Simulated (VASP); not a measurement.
# LuH2 (Fm-3m) in VASP: single point with LDA

Aim: the single point of LuH2 with LDA.

Everything below comes from runs of VASP 6.6.1. Logs are shortened: lines on timing, memory, paths and dates and some standing lists are left out, and cuts for length are marked.

## (1) The cell of the first run

Symmetry: Fm-3m, No. 225, cubic system. The conventional cell has a = 5.132 Å, b = 5.132 Å, c = 5.132 Å, α = 90.00°, β = 90.00°, γ = 90.00°. Lu (site symmetry m-3m) has 8 H at 2.22 Å within 2.9 Å. H (site symmetry -43m) has 4 Lu at 2.22 Å and 6 H at 2.57 Å within 2.9 Å.

## (2) Single point, LDA

INCAR

```
ALGO = Normal
EDIFF = 1E-6
ENCUT = 600
GGA = CA
GGA_COMPAT = False
ISIF = 2
ISMEAR = -1
LASPH = True
LCHARG = True
LELF = True
LREAL = False
LVHAR = True
LWAVE = False
NBANDS = 20
NELM = 120
PREC = Accurate
SIGMA = 0.1
```

KPOINTS

```
k-points
0
Gamma
  10 10 10
```

POSCAR

```
LuH2
1.0
    0.0000000000      2.5658556676      2.5658556676
    2.5658556676      0.0000000000      2.5658556676
    2.5658556676      2.5658556676      0.0000000000
Lu H
1 2
Direct
    0.0000000000      0.0000000000      0.0000000000
    0.2500000000      0.2500000000      0.2500000000
    0.7500000000      0.7500000000      0.7500000000
```

Potentials or basis: VASP PAW PBE potentials, release 64 (Lu, H).

On the command line:

```bash
$ cat potpaw_PBE.64/Lu/POTCAR potpaw_PBE.64/H/POTCAR > POTCAR
$ mpirun -np 1 vasp_std > vasp.out
```

OUTCAR:

```text
EDIFF = 1E-6
   ENCUT = 600
   GGA = CA
   ISIF = 2
   ISMEAR = -1
   LASPH = True
   LREAL = False
   NELM = 120
   PREC = Accurate

 ion  position               nearest neighbor table
   1  0.000  0.000  0.000-   3 2.22   3 2.22   3 2.22   2 2.22   3 2.22   2 2.22   2 2.22   2 2.22

   2  0.250  0.250  0.250-   1 2.22   1 2.22   1 2.22   1 2.22
   3  0.750  0.750  0.750-   1 2.22   1 2.22   1 2.22   1 2.22

  LATTYP: Found a face centered cubic cell.
 ALAT       =     5.1317113352

  Lattice vectors:

 A1 = (   0.0000000000,   2.5658556676,   2.5658556676)
 A2 = (   2.5658556676,   0.0000000000,   2.5658556676)
 A3 = (   2.5658556676,   2.5658556676,   0.0000000000)

Analysis of symmetry for initial positions (statically):
=====================================================================
 Subroutine PRICEL returns:
 Original cell was already a primitive cell.

 Routine SETGRP: Setting up the symmetry group for a
 face centered cubic supercell.

 Subroutine GETGRP returns: Found 48 space group operations
 (whereof 48 operations were pure point group operations)
 out of a pool of 48 trial point group operations.

The static configuration has the point symmetry O_h .

Analysis of symmetry for dynamics (positions and initial velocities):
=====================================================================
 Subroutine PRICEL returns:
 Original cell was already a primitive cell.

 Routine SETGRP: Setting up the symmetry group for a
 face centered cubic supercell.

 Subroutine GETGRP returns: Found 48 space group operations
 (whereof 48 operations were pure point group operations)
 out of a pool of 48 trial point group operations.

The dynamic configuration has the point symmetry O_h .

 Subroutine INISYM returns: Found 48 space group operations
 (whereof 48 operations are pure point group operations),
 and found     1 'primitive' translations

----------------------------------------------------------------------------------------

                                     Primitive cell

  volume of cell :      33.7852

  direct lattice vectors                    reciprocal lattice vectors
     0.000000000  2.565855668  2.565855668    -0.194866768  0.194866768  0.194866768
     2.565855668  0.000000000  2.565855668     0.194866768 -0.194866768  0.194866768
     2.565855668  2.565855668  0.000000000     0.194866768  0.194866768 -0.194866768

  length of vectors
     3.628667884  3.628667884  3.628667884     0.337519142  0.337519142  0.337519142

  position of ions in fractional coordinates (direct lattice)
     0.000000000  0.000000000  0.000000000
     0.250000000  0.250000000  0.250000000
     0.750000000  0.750000000  0.750000000

  ion indices of the primitive-cell ions
   primitive index   ion index
                 1           1
                 2           2
                 3           3

----------------------------------------------------------------------------------------

 KPOINTS: k-points

Automatic generation of k-mesh.
 Grid dimensions read from file:
 generate k-points for:   10   10   10

 Generating k-lattice:

  Cartesian coordinates                     Fractional coordinates (reciprocal lattice)
    -0.019486677  0.019486677  0.019486677     0.100000000  0.000000000  0.000000000
     0.019486677 -0.019486677  0.019486677     0.000000000  0.100000000  0.000000000
     0.019486677  0.019486677 -0.019486677     0.000000000  0.000000000  0.100000000

  Length of vectors
     0.033751914  0.033751914  0.033751914

  Shift w.r.t. Gamma in fractional coordinates (k-lattice)
     0.000000000  0.000000000  0.000000000

 Subroutine IBZKPT returns following result:
 ===========================================

 Found     47 irreducible k-points:

 Following reciprocal coordinates:
            Coordinates               Weight
  0.000000  0.000000  0.000000      1.000000
  0.100000  0.000000  0.000000      8.000000
  0.200000  0.000000  0.000000      8.000000
  0.300000  0.000000  0.000000      8.000000
  0.400000  0.000000  0.000000      8.000000
  0.500000  0.000000  0.000000      4.000000
[... 16 lines left out ...]
  0.300000  0.300000  0.000000      6.000000
  0.400000  0.300000  0.000000     24.000000
 [... further k-points ...]
   k-points           NKPTS =     47   k-points in BZ     NKDIM =     47   number of bands    NBANDS=     20
   number of dos      NEDOS =    301   number of ions     NIONS =      3
   total plane-waves  NPLWV =  27000
   dimension x,y,z NGX =    30 NGY =   30 NGZ =   30
   dimension x,y,z NGXF=    60 NGYF=   60 NGZF=   60
   ions per type =               1   2
   NGX,Y,Z   is equivalent  to a cutoff of  13.74, 13.74, 13.74 a.u.
   NGXF,Y,Z  is equivalent  to a cutoff of  27.49, 27.49, 27.49 a.u.
 SYSTEM =  unknown system
   PREC   = accura    normal or accurate (medium, high low for compatibility)
   ISTART =      0    job   : 0-new  1-cont  2-samecut
   ICHARG =      2    charge: 1-file 2-atom 10-const
   ISPIN  =      1    spin polarized calculation?
   LNONCOLLINEAR =      F non collinear calculations
   LSORBIT =      F    spin-orbit coupling
   LASPH  =      T    aspherical Exc in radial PAW
   ENCUT  =  600.0 eV  44.10 Ry    6.64 a.u.   7.25  7.25  7.25*2*pi/ulx,y,z
   NELM   =    120;   NELMIN=  2; NELMDL= -5     # of ELM steps
   EDIFF  = 0.1E-05   stopping-criterion for ELM
   LREAL  =      F    real-space projection
   EDIFFG = 0.1E-04   stopping-criterion for IOM
   NSW    =      0    number of steps for IOM
   IBRION =     -1    ionic relax: 0-MD 1-quasi-New 2-CG
   NFREE  =      0    steps in history (QN), initial steepest desc. (CG)
   ISIF   =      2    stress and relaxation
   ISYM   =      2    0-nonsym 1-usesym 2-fastsym
   POTIM  = 0.5000    time-step for ionic-motion
   TEBEG  =    0.0;   TEEND  =   0.0 temperature during run
   PSTRESS=    0.0 pullay stress
   NELECT =      27.0000    total number of electrons
   NUPDOWN=      -1.0000    fix difference up-down
   EMIN   =  10.00;   EMAX   =-10.00  energy-range for DOS
   EFERMI =   0.00;   METHOD = LEGACY
   ISMEAR =    -1;   SIGMA  =   0.10  broadening in eV -4-tet -1-fermi 0-gaus
   EFERMI_NEDOS =   21; number of points for ismear=-14 and -15
   IALGO  =     38    algorithm
   IMIX   =      4    mixing-type and parameters
     AMIX     =   0.40;   BMIX     =  1.00
     AMIX_MAG =   1.60;   BMIX_MAG =  1.00
  volume/ion in A,a.u.               =      11.26        76.00
  Fermi-wavevector in a.u.,A,eV,Ry     =   1.519220  2.870909 31.402627  2.308028
  Thomas-Fermi vector in A             =   2.628235
   LORBIT       =      0    0 simple, 1 ext, 2 COOP (PROOUT), +10 PAW based schemes
   GGA     = CA    functional components
   LHFCALC =     F    Hartree Fock is set to
   AEXX    =    0.0000 exact exchange contribution
   IVDW    =     0    specifies the selected vdW correction
   LEPSILON=     F    determine dielectric tensor
   LRPA    =     F    only Hartree local field effects (RPA)
 non-spin polarized calculation
  energy-cutoff  :      600.00
  volume of cell :       33.79
 maximum number of plane-waves:      1158
 NGX is ok and might be reduce to    30

 number of electron      27.0000002 magnetization

 Free energy of the ion-electron system (eV)
  ---------------------------------------------------
  ext. energy  EPLUGINS =         0.00000000
  ---------------------------------------------------
  free energy    TOTEN  =       -13.93907830 eV

  energy without entropy =      -13.91836036  energy(sigma->0) =      -13.92871933

 E-fermi :   2.2051     XC(G=0): -11.1011

 val. band max:        2.1232943432   @ k =  -0.4000   0.2000   0.0000
 cond. band min:       2.2384297616   @ k =  -0.2000   0.3000   0.1000
 fundamental gap:      0.1151354184
 Fermi energy:         2.2051293132

 k-point     1 :       0.0000    0.0000    0.0000
  band No.  band energies     occupation
      1     -53.8864      2.00000
      2     -24.6098      2.00000
      3     -24.6098      2.00000
      4     -24.6098      2.00000
      5      -6.8286      2.00000
      6      -3.2283      2.00000
[... 12 lines left out ...]
     19      11.9371      0.00000
     20      14.1267      0.00000

 k-point     2 :       0.1000    0.0000    0.0000
  band No.  band energies     occupation
      1     -53.8848      2.00000
      2     -24.6460      2.00000
      3     -24.6143      2.00000
      4     -24.6143      2.00000
      5      -6.6110      2.00000
      6      -3.2261      2.00000
[... 12 lines left out ...]
     19      11.0501      0.00000
     20      14.6289      0.00000

 k-point     3 :       0.2000    0.0000    0.0000
  band No.  band energies     occupation
      1     -53.8806      2.00000
      2     -24.7391      2.00000
      3     -24.6262      2.00000
      4     -24.6262      2.00000
      5      -6.0102      2.00000
      6      -3.2186      2.00000
[... 12 lines left out ...]
     19      10.0938      0.00000
     20      13.3077      0.00000

 k-point     4 :       0.3000    0.0000    0.0000
  band No.  band energies     occupation
      1     -53.8754      2.00000
      2     -24.8513      2.00000
      3     -24.6408      2.00000
      4     -24.6408      2.00000
      5      -5.1975      2.00000
      6      -3.2050      2.00000
[... 12 lines left out ...]
     19      10.4024      0.00000
     20      10.8014      0.00000

 k-point     5 :       0.4000    0.0000    0.0000
  band No.  band energies     occupation
      1     -53.8712      2.00000
      2     -24.9399      2.00000
      3     -24.6526      2.00000
      4     -24.6526      2.00000
      5      -4.4910      2.00000
      6      -3.1915      2.00000
[... 12 lines left out ...]
     19       8.7516      0.00000
     20      11.9934      0.00000

 k-point     6 :       0.5000    0.0000    0.0000
  band No.  band energies     occupation
      1     -53.8696      2.00000
      2     -24.9732      2.00000
      3     -24.6570      2.00000
      4     -24.6570      2.00000
      5      -4.2222      2.00000
      6      -3.1879      2.00000
[... 12 lines left out ...]
     19       7.9741      0.00000
     20      12.8292      0.00000

 k-point     7 :       0.1000    0.1000    0.0000
  band No.  band energies     occupation
      1     -53.8843      2.00000
      2     -24.6463      2.00000
      3     -24.6217      2.00000
      4     -24.6217      2.00000
      5      -6.5366      2.00000
      6      -3.2253      2.00000
[... 12 lines left out ...]
     19      11.1246      0.00000
     20      14.3199      0.00000
[... 277 lines left out ...]
 k-point    20 :      -0.4000    0.2000    0.0000
  band No.  band energies     occupation
      1     -53.8673      2.00000
      2     -24.9252      2.00000
      3     -24.7501      2.00000
      4     -24.6740      2.00000
      5      -3.6550      2.00000
      6      -3.1662      2.00000
[... 12 lines left out ...]
     19       9.8270      0.00000
     20      10.9426      0.00000

 k-point    21 :      -0.3000    0.2000    0.0000
  band No.  band energies     occupation
      1     -53.8696      2.00000
      2     -24.8873      2.00000
      3     -24.7450      2.00000
      4     -24.6572      2.00000
      5      -4.0889      2.00000
      6      -3.1756      2.00000
[... 12 lines left out ...]
     19       9.8025      0.00000
     20      10.8563      0.00000

 k-point    22 :      -0.2000    0.2000    0.0000
  band No.  band energies     occupation
      1     -53.8736      2.00000
      2     -24.8340      2.00000
      3     -24.7091      2.00000
      4     -24.6395      2.00000
      5      -4.8514      2.00000
      6      -3.1963      2.00000
[... 12 lines left out ...]
     19       9.4980      0.00000
     20      10.7718      0.00000

 k-point    23 :       0.3000    0.3000    0.0000
  band No.  band energies     occupation
      1     -53.8717      2.00000
      2     -24.8490      2.00000
      3     -24.6907      2.00000
      4     -24.6907      2.00000
      5      -4.4740      2.00000
      6      -3.1848      2.00000
[... 12 lines left out ...]
     19      10.6521      0.00000
     20      12.2551      0.00000

 k-point    24 :       0.4000    0.3000    0.0000
  band No.  band energies     occupation
      1     -53.8684      2.00000
      2     -24.8970      2.00000
      3     -24.7170      2.00000
      4     -24.7047      2.00000
      5      -3.7728      2.00000
      6      -3.1559      2.00000
[... 12 lines left out ...]
     19      10.7258      0.00000
     20      11.2559      0.00000

 [... further k-points ...]

------------------------ aborting loop because EDIFF is reached ----------------------------------------

  FORCE on cell =-STRESS in cart. coord.  units (eV):
  Direction    XX          YY          ZZ          XY          YZ          ZX
  --------------------------------------------------------------------------------------
  -------------------------------------------------------------------------------------
  Total       -2.1837659     -2.1837659     -2.1837659     -0.0000000     -0.0000000      0.0000000
  in kB     -103.5595111   -103.5595111   -103.5595111     -0.0000000     -0.0000000      0.0000000
  external PRESSURE =    -103.5595111 kB  Pullay stress =       0.0000000 kB

 VOLUME and BASIS-vectors are now :
 -----------------------------------------------------------------------------
  energy-cutoff  :      600.00
  volume of cell :       33.79
      direct lattice vectors                 reciprocal lattice vectors
     0.000000000  2.565855668  2.565855668    -0.194866768  0.194866768  0.194866768
     2.565855668  0.000000000  2.565855668     0.194866768 -0.194866768  0.194866768
     2.565855668  2.565855668  0.000000000     0.194866768  0.194866768 -0.194866768

 POSITION                                       TOTAL-FORCE (eV/Angst)
 -----------------------------------------------------------------------------------
      0.00000      0.00000      0.00000         0.000000     -0.000000     -0.000000
      1.28293      1.28293      1.28293         0.000000      0.000000      0.000000
      3.84878      3.84878      3.84878        -0.000000     -0.000000     -0.000000
 -----------------------------------------------------------------------------------
    total drift:                                0.000000     -0.000000     -0.000000

  FREE ENERGIE OF THE ION-ELECTRON SYSTEM (eV)
  ---------------------------------------------------
  free  energy   TOTEN  =       -13.9390783008 eV

  energy  without entropy=      -13.9183603604  energy(sigma->0) =      -13.92871933
```

Run time: 34 s. Hardware: 1 thread of Intel Xeon 8481C, shared host; peak memory 0.19 GiB.

What came out:

* Free energy: -13.9391 eV
* Pressure: -10.4 GPa
* Band gap on the k mesh: zero (an odd number of electrons rules out a gap without spin polarisation)

Caveat: the cell stands under tension; the PAW data sets were made with another functional, which shifts forces and pressure a little; spin-orbit coupling is left out, which moves the levels of the heavy elements; an odd number of electrons without spin polarisation forces a metal; a magnetic or distorted state may lie lower.

The gap in the log of VASP goes by the Fermi energy; the results here count the filled bands.